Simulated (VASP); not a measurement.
# Si2W3 (P4/mbm) in VASP: single point with PBE

Aim: the single point of Si2W3 with PBE.

All numbers are computed with VASP 6.6.1; they aren't measurements. Logs are shortened: lines on timing, memory, paths and dates and some standing lists are left out, and cuts for length are marked.

**1. The cell of the first run**

The structure is tetragonal, space group P4/mbm (No. 127). The conventional cell has a = 6.616 Å, b = 6.616 Å, c = 3.344 Å, α = 90.00°, β = 90.00°, γ = 90.00°. Within 3.4 Å of Si (site symmetry m2m) lie 3 Si at 2.51 to 3.34 Å and 8 W at 2.55 to 2.58 Å. Within 3.4 Å of W (site symmetry 4/m) lie 4 Si at 2.58 Å and 10 W at 3.00 to 3.34 Å. Within 3.6 Å of W (site symmetry m2m) lie 6 Si at 2.55 to 2.57 Å and 11 W at 2.99 to 3.52 Å.

**2. Single point, PBE**

INCAR

```
SYSTEM = Si2W3
PREC = Accurate
ENCUT = 500
EDIFF = 1E-6
ISMEAR = 0
SIGMA = 0.1
LREAL = .FALSE.
LASPH = .TRUE.
NELM = 120
ALGO = Normal
ISIF = 2
LWAVE = .FALSE.
LCHARG = .TRUE.
GGA = PE
LELF = .TRUE.
LVHAR = .TRUE.
NBANDS = 61
GGA_COMPAT = .FALSE.
```

KPOINTS

```
Automatic mesh
0
G
  4 4 6
  0 0 0
```

POSCAR

```
Si2W3
1.0
    6.6158470000      0.0000000000      0.0000000000
    0.0000000000      6.6158470000      0.0000000000
    0.0000000000      0.0000000000      3.3435050000
Si W
4 6
Direct
    0.1339980000      0.6339980000      0.0000000000
    0.8660020000      0.3660020000      0.0000000000
    0.6339980000      0.8660020000      0.0000000000
    0.3660020000      0.1339980000      0.0000000000
    0.5000000000      0.5000000000      0.0000000000
    0.0000000000      0.0000000000      0.0000000000
    0.6598410000      0.1598410000      0.5000000000
    0.3401590000      0.8401590000      0.5000000000
    0.1598410000      0.3401590000      0.5000000000
    0.8401590000      0.6598410000      0.5000000000
```

Potentials or basis: VASP PAW PBE potentials, release 64 (Si, W_sv).

On the command line:

```sh
$ cat potpaw_PBE.64/Si/POTCAR potpaw_PBE.64/W_sv/POTCAR > POTCAR
$ mpirun -np 1 vasp_std > vasp.out
```

OUTCAR:

```text
SYSTEM = Si2W3
   PREC = Accurate
   ENCUT = 500
   EDIFF = 1E-6
   ISMEAR = 0
   LREAL = .FALSE.
   LASPH = .TRUE.
   NELM = 120
   ISIF = 2
   GGA = PE

 ion  position               nearest neighbor table
   1  0.134  0.634  0.000-   2 2.51   8 2.55   8 2.55  10 2.57   9 2.57   9 2.57  10 2.57   5 2.58
                             6 2.58
   2  0.866  0.366  0.000-   1 2.51   7 2.55   7 2.55  10 2.57   9 2.57   9 2.57  10 2.57   5 2.58
                             6 2.58
   3  0.634  0.866  0.000-   4 2.51  10 2.55  10 2.55   7 2.57   7 2.57   8 2.57   8 2.57   5 2.58
                             6 2.58
   4  0.366  0.134  0.000-   3 2.51   9 2.55   9 2.55   7 2.57   7 2.57   8 2.57   8 2.57   5 2.58
                             6 2.58
   5  0.500  0.500  0.000-   1 2.58   2 2.58   3 2.58   4 2.58   7 3.00   8 3.00   9 3.00  10 3.00
                             7 3.00   8 3.00   9 3.00  10 3.00
   6  0.000  0.000  0.000-   1 2.58   2 2.58   3 2.58   4 2.58   7 3.00   8 3.00   9 3.00  10 3.00
                             7 3.00   8 3.00   9 3.00  10 3.00
   7  0.660  0.160  0.500-   2 2.55   2 2.55   4 2.57   3 2.57   3 2.57   4 2.57   8 2.99   5 3.00
                             6 3.00   5 3.00   6 3.00
   8  0.340  0.840  0.500-   1 2.55   1 2.55   4 2.57   3 2.57   3 2.57   4 2.57   7 2.99   5 3.00
                             6 3.00   5 3.00   6 3.00
   9  0.160  0.340  0.500-   4 2.55   4 2.55   1 2.57   1 2.57   2 2.57   2 2.57  10 2.99   5 3.00
                             6 3.00   5 3.00   6 3.00
  10  0.840  0.660  0.500-   3 2.55   3 2.55   1 2.57   1 2.57   2 2.57   2 2.57   9 2.99   5 3.00
                             6 3.00   5 3.00   6 3.00

  LATTYP: Found a simple tetragonal cell.
 ALAT       =     6.6158470000
 C/A-ratio  =     0.5053782229

  Lattice vectors:

 A1 = (   6.6158470000,   0.0000000000,   0.0000000000)
 A2 = (   0.0000000000,   6.6158470000,   0.0000000000)
 A3 = (   0.0000000000,   0.0000000000,   3.3435050000)

Analysis of symmetry for initial positions (statically):
=====================================================================
 Subroutine PRICEL returns:
 Original cell was already a primitive cell.

 Routine SETGRP: Setting up the symmetry group for a
 simple tetragonal supercell.

 Subroutine GETGRP returns: Found 16 space group operations
 (whereof  8 operations were pure point group operations)
 out of a pool of 16 trial point group operations.

The static configuration has the point symmetry C_4h.
 The point group associated with its full space group is D_4h.

Analysis of symmetry for dynamics (positions and initial velocities):
=====================================================================
 Subroutine PRICEL returns:
 Original cell was already a primitive cell.

 Routine SETGRP: Setting up the symmetry group for a
 simple tetragonal supercell.

 Subroutine GETGRP returns: Found 16 space group operations
 (whereof  8 operations were pure point group operations)
 out of a pool of 16 trial point group operations.

The dynamic configuration has the point symmetry C_4h.
 The point group associated with its full space group is D_4h.

 Subroutine INISYM returns: Found 16 space group operations
 (whereof  8 operations are pure point group operations),
 and found     1 'primitive' translations

----------------------------------------------------------------------------------------

                                     Primitive cell

  volume of cell :     146.3433

  direct lattice vectors                    reciprocal lattice vectors
     6.615847000  0.000000000  0.000000000     0.151152226  0.000000000  0.000000000
     0.000000000  6.615847000  0.000000000     0.000000000  0.151152226  0.000000000
     0.000000000  0.000000000  3.343505000     0.000000000  0.000000000  0.299087335

  length of vectors
     6.615847000  6.615847000  3.343505000     0.151152226  0.151152226  0.299087335

  position of ions in fractional coordinates (direct lattice)
     0.133998000  0.633998000  0.000000000
     0.866002000  0.366002000  0.000000000
     0.633998000  0.866002000  0.000000000
     0.366002000  0.133998000  0.000000000
     0.500000000  0.500000000  0.000000000
     0.000000000  0.000000000  0.000000000
     0.659841000  0.159841000  0.500000000
     0.340159000  0.840159000  0.500000000
     0.159841000  0.340159000  0.500000000
     0.840159000  0.659841000  0.500000000

  ion indices of the primitive-cell ions
   primitive index   ion index
                 1           1
                 2           2
                 3           3
                 4           4
                 5           5
                 6           6
                 7           7
                 8           8
                 9           9
                10          10

----------------------------------------------------------------------------------------

 KPOINTS: Automatic mesh

Automatic generation of k-mesh.
 Grid dimensions read from file:
 generate k-points for:    4    4    6

 Generating k-lattice:

  Cartesian coordinates                     Fractional coordinates (reciprocal lattice)
     0.037788056  0.000000000  0.000000000     0.250000000  0.000000000  0.000000000
     0.000000000  0.037788056  0.000000000     0.000000000  0.250000000  0.000000000
     0.000000000  0.000000000  0.049847889     0.000000000  0.000000000  0.166666667

  Length of vectors
     0.037788056  0.037788056  0.049847889

  Shift w.r.t. Gamma in fractional coordinates (k-lattice)
     0.000000000  0.000000000  0.000000000

 Subroutine IBZKPT returns following result:
 ===========================================

 Found     24 irreducible k-points:

 Following reciprocal coordinates:
            Coordinates               Weight
  0.000000  0.000000  0.000000      1.000000
  0.250000  0.000000  0.000000      4.000000
  0.500000  0.000000  0.000000      2.000000
  0.250000  0.250000  0.000000      4.000000
  0.500000  0.250000  0.000000      4.000000
  0.500000  0.500000  0.000000      1.000000
[... 16 lines left out ...]
  0.500000  0.250000  0.500000      4.000000
  0.500000  0.500000  0.500000      1.000000
   k-points           NKPTS =     24   k-points in BZ     NKDIM =     24   number of bands    NBANDS=     61
   number of dos      NEDOS =    301   number of ions     NIONS =     10
   total plane-waves  NPLWV =  55296
   dimension x,y,z NGX =    48 NGY =   48 NGZ =   24
   dimension x,y,z NGXF=    96 NGYF=   96 NGZF=   48
   ions per type =               4   6
   NGX,Y,Z   is equivalent  to a cutoff of  12.06, 12.06, 11.93 a.u.
   NGXF,Y,Z  is equivalent  to a cutoff of  24.12, 24.12, 23.87 a.u.
 SYSTEM =  Si2W3
   PREC   = accura    normal or accurate (medium, high low for compatibility)
   ISTART =      0    job   : 0-new  1-cont  2-samecut
   ICHARG =      2    charge: 1-file 2-atom 10-const
   ISPIN  =      1    spin polarized calculation?
   LNONCOLLINEAR =      F non collinear calculations
   LSORBIT =      F    spin-orbit coupling
   LASPH  =      T    aspherical Exc in radial PAW
   ENCUT  =  500.0 eV  36.75 Ry    6.06 a.u.  12.06 12.06  6.10*2*pi/ulx,y,z
   NELM   =    120;   NELMIN=  2; NELMDL= -5     # of ELM steps
   EDIFF  = 0.1E-05   stopping-criterion for ELM
   LREAL  =      F    real-space projection
   EDIFFG = 0.1E-04   stopping-criterion for IOM
   NSW    =      0    number of steps for IOM
   IBRION =     -1    ionic relax: 0-MD 1-quasi-New 2-CG
   NFREE  =      0    steps in history (QN), initial steepest desc. (CG)
   ISIF   =      2    stress and relaxation
   ISYM   =      2    0-nonsym 1-usesym 2-fastsym
   POTIM  = 0.5000    time-step for ionic-motion
   TEBEG  =    0.0;   TEEND  =   0.0 temperature during run
   PSTRESS=    0.0 pullay stress
   NELECT =     100.0000    total number of electrons
   NUPDOWN=      -1.0000    fix difference up-down
   EMIN   =  10.00;   EMAX   =-10.00  energy-range for DOS
   EFERMI =   0.00;   METHOD = LEGACY
   ISMEAR =     0;   SIGMA  =   0.10  broadening in eV -4-tet -1-fermi 0-gaus
   EFERMI_NEDOS =   21; number of points for ismear=-14 and -15
   IALGO  =     38    algorithm
   IMIX   =      4    mixing-type and parameters
     AMIX     =   0.40;   BMIX     =  1.00
     AMIX_MAG =   1.60;   BMIX_MAG =  1.00
  volume/ion in A,a.u.               =      14.63        98.76
  Fermi-wavevector in a.u.,A,eV,Ry     =   1.441951  2.724892 28.289547  2.079223
  Thomas-Fermi vector in A             =   2.560526
   LORBIT       =      0    0 simple, 1 ext, 2 COOP (PROOUT), +10 PAW based schemes
   GGA     = PE    functional components
   LHFCALC =     F    Hartree Fock is set to
   AEXX    =    0.0000 exact exchange contribution
   IVDW    =     0    specifies the selected vdW correction
   LEPSILON=     F    determine dielectric tensor
   LRPA    =     F    only Hartree local field effects (RPA)
 non-spin polarized calculation
 Gauss-broadening in eV      SIGMA  =   0.10
  energy-cutoff  :      500.00
  volume of cell :      146.34
 maximum number of plane-waves:      3760
   NGX = 25   NGY = 25   NGZ = 13

 number of electron     100.0000000 magnetization

 number of electron      99.9999997 magnetization

 Free energy of the ion-electron system (eV)
  ---------------------------------------------------
  ext. energy  EPLUGINS =         0.00000000
  ---------------------------------------------------
  free energy    TOTEN  =       -99.21775581 eV

  energy without entropy =      -99.16923912  energy(sigma->0) =      -99.19349747

 E-fermi :  11.6258     XC(G=0): -12.9184

 val. band max:       11.5930787903   @ k =   0.2500   0.0000   0.1667
 cond. band min:      11.6315654477   @ k =   0.2500   0.2500   0.1667
 fundamental gap:      0.0384866574
 Fermi energy:        11.6257560102

 k-point     1 :       0.0000    0.0000    0.0000
  band No.  band energies     occupation
      1     -62.7513      2.00000
      2     -62.7455      2.00000
      3     -62.7375      2.00000
      4     -62.7375      2.00000
      5     -62.4078      2.00000
      6     -62.4058      2.00000
[... 1525 lines left out ...]
     60      13.6919      0.00000
     61      14.9107      0.00000

------------------------ aborting loop because EDIFF is reached ----------------------------------------

  FORCE on cell =-STRESS in cart. coord.  units (eV):
  Direction    XX          YY          ZZ          XY          YZ          ZX
  --------------------------------------------------------------------------------------
  -------------------------------------------------------------------------------------
  Total       -0.6913595     -0.6913595     -1.2383657      0.0000000      0.0000000      0.0000000
  in kB       -7.5690543     -7.5690543    -13.5577182      0.0000000      0.0000000      0.0000000
  external PRESSURE =      -9.5652756 kB  Pullay stress =       0.0000000 kB

 VOLUME and BASIS-vectors are now :
 -----------------------------------------------------------------------------
  energy-cutoff  :      500.00
  volume of cell :      146.34
      direct lattice vectors                 reciprocal lattice vectors
     6.615847000  0.000000000  0.000000000     0.151152226  0.000000000  0.000000000
     0.000000000  6.615847000  0.000000000     0.000000000  0.151152226  0.000000000
     0.000000000  0.000000000  3.343505000     0.000000000  0.000000000  0.299087335

 POSITION                                       TOTAL-FORCE (eV/Angst)
 -----------------------------------------------------------------------------------
      0.88651      4.19443      0.00000         0.009165      0.009165      0.000000
      5.72934      2.42141      0.00000        -0.009165     -0.009165      0.000000
      4.19443      5.72934      0.00000         0.009165     -0.009165      0.000000
      2.42141      0.88651      0.00000        -0.009165      0.009165     -0.000000
      3.30792      3.30792      0.00000         0.000000      0.000000      0.000000
      0.00000      0.00000      0.00000         0.000000      0.000000      0.000000
      4.36541      1.05748      1.67175        -0.002883     -0.002883     -0.000000
      2.25044      5.55836      1.67175         0.002883      0.002883      0.000000
      1.05748      2.25044      1.67175        -0.002883      0.002883     -0.000000
      5.55836      4.36541      1.67175         0.002883     -0.002883      0.000000
 -----------------------------------------------------------------------------------
    total drift:                               -0.000000     -0.000000     -0.000000

  FREE ENERGIE OF THE ION-ELECTRON SYSTEM (eV)
  ---------------------------------------------------
  free  energy   TOTEN  =       -99.2177558124 eV

  energy  without entropy=      -99.1692391241  energy(sigma->0) =      -99.19349747
```

Run time: 2.2 min. Hardware: 1 thread of Intel Xeon 8481C, shared host; peak memory 0.31 GiB.

Results:

* Free energy: -99.2178 eV
* Pressure: -1.0 GPa
* Largest force: 0.013 eV/Å
* Band gap on the k mesh: zero (bands 50 and 51 overlap by 1.63 eV)

Forces in eV/Å, atoms in the order of the input:
```
Si   0.009  0.009  0.000
Si  -0.009 -0.009  0.000
Si   0.009 -0.009  0.000
Si  -0.009  0.009  0.000
W    0.000  0.000  0.000
W    0.000  0.000  0.000
W   -0.003 -0.003  0.000
W    0.003  0.003  0.000
W   -0.003  0.003  0.000
W    0.003 -0.003  0.000
```

Caveat: spin-orbit coupling is left out, which moves the levels of the heavy elements.

The gap in the log of VASP goes by the Fermi energy; the results here count the filled bands.